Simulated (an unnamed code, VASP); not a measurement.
NiO: VASP beside the unnamed code

Contents of POSCAR:

```
NiO
1.0
    0.0000000000      2.0931687937      2.0931687937
    2.0931687937      0.0000000000      2.0931687937
    2.0931687937      2.0931687937      0.0000000000
Ni O
1 1
Direct
    0.0000000000      0.0000000000      0.0000000000
    0.5000000000      0.5000000000      0.5000000000
```

File INCAR.step1:

```
  ALGO = Normal
  EDIFF = 1E-5
  EDIFFG = -0.005
  ENCUT = 770
  GGA = PE
  GGA_COMPAT = F
  IBRION = 2
  ISIF = 3
  ISMEAR = 0
  ISPIN = 2
  LASPH = T
  LCHARG = F
  LMAXMIX = 4
  LREAL = F
  LWAVE = T
  MAGMOM = 1.84 0.31
  NELM = 200
  NELMIN = 4
  NSW = 100
  PREC = Accurate
  SIGMA = 0.02
```

The input INCAR.step2:

```
  ALGO = Normal
  EDIFF = 1E-7
  EDIFFG = -0.01
  ENCUT = 770
  GGA_COMPAT = F
  IBRION = 2
  ISIF = 3
  ISMEAR = 0
  ISPIN = 2
  ISTART = 1
  LASPH = T
  LCHARG = F
  LMAXMIX = 4
  LMIXTAU = T
  LORBIT = 11
  LREAL = F
  LWAVE = F
  MAGMOM = 1.84 0.31
  METAGGA = R2SCAN
  NELM = 200
  NELMIN = 4
  NSW = 100
  PREC = Accurate
  SIGMA = 0.02
```

File KPOINTS:

```
k-points
0
Gamma
  12 12 12
```

Input for the unnamed code:

```yaml
crystal:
  lattice:
    - [0.0, 2.0931687937, 2.0931687937]
    - [2.0931687937, 0.0, 2.0931687937]
    - [2.0931687937, 2.0931687937, 0.0]
  atoms:
    - { symbol: Ni, position: [0.0, 0.0, 0.0], spin: 1.84 }
    - { symbol: O, position: [0.5, 0.5, 0.5], spin: 0.31 }
basis:
  ecutwfc: 500
kpoints:
  mp_grid: { grid: [12, 12, 12] }
hamiltonian:
  xc: r2scan
scf:
  occupations: { method: gaussian, width: 0.02 }
output:
  forces: true
  stress: true
  eigenvalues: true
  populations: true
magnetization:
  spin_polarized: true
relax:
  adjacent_minimum: "off"
  f_tol: 0.01
  max_steps: 80
  cell: { stress_tol: 0.05 }
```

Alike in both runs: task relaxation of cell and atoms; functional r2SCAN; k mesh 12 × 12 × 12; occupations gaussian, width 0.02 eV; collinear spin.

```csv
,VASP,unnamed code
version,VASP 6.6.1,unnamed code
potentials or method,"VASP PAW PBE potentials, release 64 (Ni_sv_GW, O)","scalar-relativistic, plane waves, PAW"
plane-wave cutoff (eV),770,500
valence electrons in the cell,24,24
```

|  | VASP | unnamed code | unnamed code less VASP |
| --- | --- | --- | --- |
| gap on the k mesh at the Fermi level, each at its own relaxed structure (eV) | 0.84 | 0.82 | -0.021 |
| net moment per atom (μB) | 1.00 | 1.00 | 0.000 |
| size of the moment on the site where the two differ most (μB) | 1.70 | 1.67 | -0.034 |
| relaxed volume (Å³/atom) | 9.17 | 9.19 | +0.015 |
| relaxed length of the cell vector where the two differ most in proportion (Å) | 2.960 | 2.962 | +0.0016 |

VASP's potentials were made for PBE, not for r2SCAN. Site moments also hang on the region over which each program counts them.

Noted on VASP's run: the relaxation stopped at its first step, so nothing moved.

Cost of the runs:

|  | VASP | unnamed code |
| --- | --- | --- |
| wall time | not given | 16 s |
| run on | 1 core | 1 thread |
| processor | AMD EPYC 9R45 (Zen 5) | Intel Xeon 6975P-C (Granite Rapids) |
| launch command | `mpirun -np 1 vasp_std > vasp.out` | `dft run input.yaml --threads 1 --pin off --max-ram 2560MiB --backend cpu --events-out ev --progress --plain --runs-dir out` |

Each run was timed once on a host shared with other jobs, which can slow it. The unnamed code's time covers its whole relaxation, of 4 steps. The unnamed code was a development build.
